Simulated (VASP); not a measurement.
# B (C2/c) in VASP: relaxation of cell and atoms with PBE

Aim: the relaxation of cell and atoms of B with PBE.

Everything below comes from runs of VASP 6.6.1. Logs are shortened: lines on timing, memory, paths and dates and some standing lists are left out, and cuts for length are marked.

## Step 1: The cell of the first run

Symmetry: C2/c, No. 15, monoclinic system. The conventional cell has a = 3.763 Å, b = 3.629 Å, c = 8.235 Å, α = 90.00°, β = 101.80°, γ = 90.00°. B (site symmetry -1) has 4 B at 1.70 to 1.74 Å within 2.3 Å. B (site symmetry 1) has 5 B at 1.62 to 2.23 Å within 2.3 Å. Within 2.2 Å of B (site symmetry 2) lie 4 B at 1.62 to 1.67 Å.

The cell was generated, and may not be a known phase.

## Step 2: Relaxation of cell and atoms, PBE

The input, INCAR:

```
  PREC = Accurate
  ENCUT = 1230
  EDIFF = 1E-7
  ISMEAR = 0
  SIGMA = 0.1
  LREAL = False
  LASPH = True
  NELM = 120
  ALGO = Normal
  ISIF = 3
  LWAVE = False
  LCHARG = False
  GGA = PE
  IBRION = 2
  NSW = 90
  EDIFFG = -0.04
  GGA_COMPAT = False
  NELMIN = 4
```

The input, KPOINTS:

```
regular mesh
0
Gamma
  6 6 2
```

The input, POSCAR:

```
B
1.0
    1.8814438100     -1.8145862600      0.0000000000
    1.8814438100      1.8145862600      0.0000000000
   -1.6845018500      0.0000000000      8.0604545800
B
8
Direct
    0.0000000000      0.0000000000      0.5000000000
    0.0000000000      0.0000000000      0.0000000000
    0.4460488400      0.1080912900      0.3724691100
    0.8919087100      0.5539511600      0.1275308900
    0.5539511600      0.8919087100      0.6275308900
    0.1080912900      0.4460488400      0.8724691100
    0.5644744200      0.4355255800      0.7500000000
    0.4355255800      0.5644744200      0.2500000000
```

Potentials or basis: VASP PAW PBE potentials, release 64 (B_h).

Launch:

```
$ cat potpaw_PBE.64/B_h/POTCAR > POTCAR
$ mpirun -np 1 vasp_std > vasp.out
```

OUTCAR:

```text
PREC = Accurate
   ENCUT = 1230
   EDIFF = 1E-7
   ISMEAR = 0
   LREAL = False
   LASPH = True
   NELM = 120
   ISIF = 3
   GGA = PE
   IBRION = 2
   NSW = 90
   EDIFFG = -0.04
   NELMIN = 4

 ion  position               nearest neighbor table
   1  0.000  0.000  0.500-
   2  0.000  0.000  0.000-
   3  0.446  0.108  0.372-
   4  0.892  0.554  0.128-
   5  0.554  0.892  0.628-
   6  0.108  0.446  0.872-
   7  0.564  0.436  0.750-
   8  0.436  0.564  0.250-

  LATTYP: Found a base centered monoclinic cell.
 ALAT       =     3.7628876200
 B/A-ratio  =     0.9644647639
 C/A-ratio  =     2.1883699318
 COS(beta)  =    -0.2045641404

  Lattice vectors:

 A1 = (   1.8814438100,  -1.8145862600,   0.0000000000)
 A2 = (   1.8814438100,   1.8145862600,   0.0000000000)
 A3 = (  -1.6845018500,   0.0000000000,   8.0604545800)

Analysis of symmetry for initial positions (statically):
=====================================================================
 Subroutine PRICEL returns:
 Original cell was already a primitive cell.

 Routine SETGRP: Setting up the symmetry group for a
 base centered monoclinic supercell.

 Subroutine GETGRP returns: Found  4 space group operations
 (whereof  2 operations were pure point group operations)
 out of a pool of  4 trial point group operations.

The static configuration has the point symmetry S_2 .
 The point group associated with its full space group is C_2h.

Analysis of symmetry for dynamics (positions and initial velocities):
=====================================================================
 Subroutine PRICEL returns:
 Original cell was already a primitive cell.

 Routine SETGRP: Setting up the symmetry group for a
 base centered monoclinic supercell.

 Subroutine GETGRP returns: Found  4 space group operations
 (whereof  2 operations were pure point group operations)
 out of a pool of  4 trial point group operations.

The dynamic configuration has the point symmetry S_2 .
 The point group associated with its full space group is C_2h.

 Subroutine INISYM returns: Found  4 space group operations
 (whereof  2 operations are pure point group operations),
 and found     1 'primitive' translations

----------------------------------------------------------------------------------------

                                     Primitive cell

  volume of cell :      55.0375

  direct lattice vectors                    reciprocal lattice vectors
     1.881443810 -1.814586260  0.000000000     0.265753352 -0.275544906  0.055538060
     1.881443810  1.814586260  0.000000000     0.265753352  0.275544906  0.055538060
    -1.684501850  0.000000000  8.060454580     0.000000000  0.000000000  0.124062482

  length of vectors
     2.613915474  2.613915474  8.234590125     0.386825950  0.386825950  0.124062482

  position of ions in fractional coordinates (direct lattice)
     0.000000000  0.000000000  0.500000000
     0.000000000  0.000000000  0.000000000
     0.446048840  0.108091290  0.372469110
     0.891908710  0.553951160  0.127530890
     0.553951160  0.891908710  0.627530890
     0.108091290  0.446048840  0.872469110
     0.564474420  0.435525580  0.750000000
     0.435525580  0.564474420  0.250000000

  ion indices of the primitive-cell ions
   primitive index   ion index
                 1           1
                 2           2
                 3           3
                 4           4
                 5           5
                 6           6
                 7           7
                 8           8

----------------------------------------------------------------------------------------

 KPOINTS: regular mesh

Automatic generation of k-mesh.
 Grid dimensions read from file:
 generate k-points for:    6    6    2

 Generating k-lattice:

  Cartesian coordinates                     Fractional coordinates (reciprocal lattice)
     0.044292225 -0.045924151  0.009256343     0.166666667  0.000000000  0.000000000
     0.044292225  0.045924151  0.009256343     0.000000000  0.166666667  0.000000000
     0.000000000  0.000000000  0.062031241     0.000000000  0.000000000  0.500000000

  Length of vectors
     0.064470992  0.064470992  0.062031241

  Shift w.r.t. Gamma in fractional coordinates (k-lattice)
     0.000000000  0.000000000  0.000000000

 Subroutine IBZKPT returns following result:
 ===========================================

 Found     26 irreducible k-points:

 Following reciprocal coordinates:
            Coordinates               Weight
  0.000000  0.000000  0.000000      1.000000
  0.166667  0.000000 -0.000000      4.000000
  0.333333 -0.000000  0.000000      4.000000
  0.500000  0.000000  0.000000      2.000000
  0.166667  0.166667 -0.000000      2.000000
  0.333333  0.166667  0.000000      4.000000
[... 16 lines left out ...]
  0.333333  0.333333  0.500000      2.000000
  0.500000  0.333333  0.500000      4.000000
 [... further k-points ...]
   k-points           NKPTS =     26   k-points in BZ     NKDIM =     26   number of bands    NBANDS=     17
   number of dos      NEDOS =    301   number of ions     NIONS =      8
   total plane-waves  NPLWV =  86400
   dimension x,y,z NGX =    30 NGY =   30 NGZ =   96
   dimension x,y,z NGXF=    60 NGYF=   60 NGZF=  192
   ions per type =               8
   NGX,Y,Z   is equivalent  to a cutoff of  19.08, 19.08, 19.38 a.u.
   NGXF,Y,Z  is equivalent  to a cutoff of  38.16, 38.16, 38.76 a.u.
 SYSTEM =  unknown system
   PREC   = accura    normal or accurate (medium, high low for compatibility)
   ISTART =      0    job   : 0-new  1-cont  2-samecut
   ICHARG =      2    charge: 1-file 2-atom 10-const
   ISPIN  =      1    spin polarized calculation?
   LNONCOLLINEAR =      F non collinear calculations
   LSORBIT =      F    spin-orbit coupling
   LASPH  =      T    aspherical Exc in radial PAW
   ENCUT  = 1230.0 eV  90.40 Ry    9.51 a.u.   7.47  7.47 23.55*2*pi/ulx,y,z
   NELM   =    120;   NELMIN=  4; NELMDL= -5     # of ELM steps
   EDIFF  = 0.1E-06   stopping-criterion for ELM
   LREAL  =      F    real-space projection
   EDIFFG = -.4E-01   stopping-criterion for IOM
   NSW    =     90    number of steps for IOM
   IBRION =      2    ionic relax: 0-MD 1-quasi-New 2-CG
   NFREE  =      1    steps in history (QN), initial steepest desc. (CG)
   ISIF   =      3    stress and relaxation
   ISYM   =      2    0-nonsym 1-usesym 2-fastsym
   POTIM  = 0.5000    time-step for ionic-motion
   TEBEG  =    0.0;   TEEND  =   0.0 temperature during run
   PSTRESS=    0.0 pullay stress
   NELECT =      24.0000    total number of electrons
   NUPDOWN=      -1.0000    fix difference up-down
   EMIN   =  10.00;   EMAX   =-10.00  energy-range for DOS
   EFERMI =   0.00;   METHOD = LEGACY
   ISMEAR =     0;   SIGMA  =   0.10  broadening in eV -4-tet -1-fermi 0-gaus
   EFERMI_NEDOS =   21; number of points for ismear=-14 and -15
   IALGO  =     38    algorithm
   IMIX   =      4    mixing-type and parameters
     AMIX     =   0.40;   BMIX     =  1.00
     AMIX_MAG =   1.60;   BMIX_MAG =  1.00
  volume/ion in A,a.u.               =       6.88        46.43
  Fermi-wavevector in a.u.,A,eV,Ry     =   1.241440  2.345982 20.968940  1.541174
  Thomas-Fermi vector in A             =   2.375838
   LORBIT       =      0    0 simple, 1 ext, 2 COOP (PROOUT), +10 PAW based schemes
   GGA     = PE    functional components
   LHFCALC =     F    Hartree Fock is set to
   AEXX    =    0.0000 exact exchange contribution
   IVDW    =     0    specifies the selected vdW correction
   LEPSILON=     F    determine dielectric tensor
   LRPA    =     F    only Hartree local field effects (RPA)
 conjugate gradient relaxation of ions
 non-spin polarized calculation
 Gauss-broadening in eV      SIGMA  =   0.10
  energy-cutoff  :     1230.00
  volume of cell :       55.04
 maximum number of plane-waves:      5427
 NGX is ok and might be reduce to    30

--------------------------------------- Ionic step        1  -------------------------------------------

 number of electron      24.0000000 magnetization

 Free energy of the ion-electron system (eV)
  ---------------------------------------------------
  ext. energy  EPLUGINS =         0.00000000
  ---------------------------------------------------
  free energy    TOTEN  =       -45.34504605 eV

  energy without entropy =      -45.34146403  energy(sigma->0) =      -45.34325504

------------------------ aborting loop because EDIFF is reached ----------------------------------------

  FORCE on cell =-STRESS in cart. coord.  units (eV):
  Direction    XX          YY          ZZ          XY          YZ          ZX
  --------------------------------------------------------------------------------------
  -------------------------------------------------------------------------------------
  Total        6.3690307     13.3761648     15.5731513      0.0000000      0.0000000      7.9085223
  in kB      185.4067421    389.3891010    453.3448477      0.0000000      0.0000000    230.2223717
  external PRESSURE =     342.7135636 kB  Pullay stress =       0.0000000 kB
[... 107 lines left out ...]
  FREE ENERGIE OF THE ION-ELECTRON SYSTEM (eV)
  ---------------------------------------------------
  free  energy   TOTEN  =       -47.2972280315 eV

  energy  without entropy=      -47.2926428333  energy(sigma->0) =      -47.29493543

[... ionic steps 4 to 25 ...]

--------------------------------------- Ionic step       26  -------------------------------------------

 number of electron      24.0000000 magnetization

------------------------ aborting loop because EDIFF is reached ----------------------------------------

  FORCE on cell =-STRESS in cart. coord.  units (eV):
  Direction    XX          YY          ZZ          XY          YZ          ZX
  --------------------------------------------------------------------------------------
  -------------------------------------------------------------------------------------
  Total       -0.1597287      0.2317725     -0.2000160      0.0000000      0.0000000     -0.0184500
  in kB       -3.9862067      5.7841394     -4.9916208      0.0000000      0.0000000     -0.4604411
  external PRESSURE =      -1.0645627 kB  Pullay stress =       0.0000000 kB
[... 69 lines left out ...]
  energy  without entropy=      -49.2733127211  energy(sigma->0) =      -49.27573452

--------------------------------------- Ionic step       28  -------------------------------------------

 number of electron      23.9999999 magnetization

 Free energy of the ion-electron system (eV)
  ---------------------------------------------------
  ext. energy  EPLUGINS =         0.00000000
  ---------------------------------------------------
  free energy    TOTEN  =       -49.27900405 eV

  energy without entropy =      -49.27394613  energy(sigma->0) =      -49.27647509

 E-fermi :   6.1673     XC(G=0): -11.3844

 val. band max:        6.1586070376   @ k =   0.3333   0.1667   0.0000
 cond. band min:       6.2738322293   @ k =   0.5000   0.5000   0.0000
 fundamental gap:      0.1152251916
 Fermi energy:         6.1673385830

 k-point     1 :       0.0000    0.0000    0.0000
  band No.  band energies     occupation
      1      -7.7901      2.00000
      2      -6.6588      2.00000
      3      -4.8395      2.00000
      4      -0.6579      2.00000
      5       0.2309      2.00000
      6       2.9791      2.00000
[... 9 lines left out ...]
     16      11.7095      0.00000
     17      12.1566      0.00000
[... 443 lines left out ...]
      1      -3.9861      2.00000
      2      -3.8779      2.00000
      3      -1.6331      2.00000
      4      -1.0415      2.00000
      5       0.3288      2.00000
      6       0.5315      2.00000
[... 9 lines left out ...]
     16       7.6356      0.00000
     17      12.7072      0.00000

 [... further k-points ...]

------------------------ aborting loop because EDIFF is reached ----------------------------------------

  FORCE on cell =-STRESS in cart. coord.  units (eV):
  Direction    XX          YY          ZZ          XY          YZ          ZX
  --------------------------------------------------------------------------------------
  -------------------------------------------------------------------------------------
  Total        0.0011722      0.1079074      0.2232224      0.0000000      0.0000000      0.0974196
  in kB        0.0292980      2.6969719      5.5790844      0.0000000      0.0000000      2.4348455
  external PRESSURE =       2.7684515 kB  Pullay stress =       0.0000000 kB
[... 23 lines left out ...]
  FREE ENERGIE OF THE ION-ELECTRON SYSTEM (eV)
  ---------------------------------------------------
  free  energy   TOTEN  =       -49.2790040533 eV

  energy  without entropy=      -49.2739461339  energy(sigma->0) =      -49.27647509

 reached required accuracy - stopping structural energy minimisation
```

Wall time 29 min (1 thread of AMD EPYC 7R43 (Zen 3), shared host); peak memory 0.28 GiB.

Results:

| Item | Value |
| --- | --- |
| Free energy | -49.2790 eV |
| Relaxed volume | 8.01 Å³/atom |
| Relaxed cell | a = 2.877 Å, b = 2.877 Å, c = 7.822 Å, α = 90.08°, β = 90.08°, γ = 82.01° |
| Space group after relaxing (to 0.1 Å) | Cccm (No. 66) |
| Energy gained by relaxing | 491.7 meV/atom |
| Ionic steps | 28 |
| Pressure after relaxing | 0.3 GPa |
| Largest force after relaxing | 0.029 eV/Å |
| Band gap on the k mesh | zero (bands 12 and 13 overlap by 4.20 eV) |

Forces on the atoms (eV/Å):
```
B    0.000  0.000  0.000
B    0.000  0.000  0.000
B    0.014  0.003  0.022
B   -0.014  0.003 -0.022
B   -0.014 -0.003 -0.022
B    0.014 -0.003  0.022
B    0.000  0.029  0.000
B    0.000 -0.029  0.000
```

The path:
| step | energy change (eV) | largest force (eV/Å) | pressure (GPa) | volume (Å³) |
| --- | --- | --- | --- | --- |
| 1 | 0.0000 | 2.8631 | 34.27 | 55.04 |
| 2 | -1.9059 | 1.2713 | -11.08 | 67.43 |
| 3 | -1.9522 | 1.4024 | -6.46 | 65.24 |
| 4 | -2.5018 | 1.3388 | 0.09 | 63.90 |
| 5 | -2.5928 | 1.7742 | 4.06 | 63.23 |
| 6 | -2.9318 | 1.7934 | 4.65 | 63.27 |
| 7 | -3.1735 | 2.8827 | 7.12 | 63.24 |
| 8 | -3.4918 | 2.0855 | 3.15 | 64.18 |
| 9 | -3.6249 | 1.3029 | -1.57 | 65.52 |
| 10 | -3.6278 | 1.3698 | -1.07 | 65.36 |
| 11 | -3.7538 | 0.5447 | -1.45 | 65.14 |
| 12 | -3.7838 | 0.5106 | -1.45 | 64.96 |
| 13 | -3.8081 | 0.4653 | -0.50 | 64.65 |
| 14 | -3.8371 | 0.3639 | 2.61 | 63.71 |
| 15 | -3.8554 | 0.3516 | 2.25 | 63.79 |
| 16 | -3.8908 | 0.3409 | 1.20 | 64.00 |
| 17 | -3.8725 | 0.3723 | -0.97 | 64.36 |
| 18 | -3.8986 | 0.3537 | 0.51 | 64.13 |
| 19 | -3.9126 | 0.1803 | -0.09 | 64.26 |
| 20 | -3.9185 | 0.1653 | -0.74 | 64.43 |
| 21 | -3.9240 | 0.0866 | -0.14 | 64.25 |
| 22 | -3.9246 | 0.0953 | 0.15 | 64.17 |
| 23 | -3.9269 | 0.0736 | 0.13 | 64.15 |
| 24 | -3.9282 | 0.0709 | 0.10 | 64.13 |
| 25 | -3.9302 | 0.0721 | 0.03 | 64.16 |
| 26 | -3.9318 | 0.0751 | -0.11 | 64.20 |
| 27 | -3.9331 | 0.0577 | 0.04 | 64.16 |
| 28 | -3.9340 | 0.0293 | 0.28 | 64.10 |

Final structure:
```xyz
8
Lattice="2.1594 -1.8875 0.2240 2.1594 1.8875 0.2240 -0.8214 0.0000 7.7788" Properties=species:S:1:pos:R:3 pbc="T T T"
B    -0.4107    0.0000    3.8894
B     0.0000    0.0000    0.0000
B     0.7598   -0.9411    3.1393
B     3.1483   -0.9411    1.1980
B     2.7376    0.9411    5.0874
B     0.3491    0.9411    7.0287
B     1.5433   -0.0094    6.0581
B     1.9540    0.0094    2.1687
```

Levels at points of the mesh, in eV from the Fermi level:
```tsv
k point	band 10	band 11	band 12	band 13	band 14	band 15
(0.00, 0.00, 0.00)	-0.13	1.06	1.12	2.20	5.02	5.52
(0.50, 0.00, 0.00)	-2.48	-2.41	0.81	1.84	3.73	3.80
(0.50, 0.50, 0.00)	-3.26	-2.98	-2.82	-2.25	-0.38	0.11
(0.00, 0.00, 0.50)	-1.05	1.95	1.95	3.86	3.86	4.00
(0.50, 0.00, 0.50)	-0.98	-0.91	0.65	2.32	2.57	3.37
(0.50, 0.50, 0.50)	-3.20	-2.72	-2.72	-1.52	-1.52	-0.14
```

Caveat: the k points lie up to 0.40 Å⁻¹ apart in the final cell, too coarse for converged energies and pressures of a metal; the volume moved by over 15 % at a fixed basis, so the end points are rough.

The gap in the log of VASP goes by the Fermi energy; the results here count the filled bands.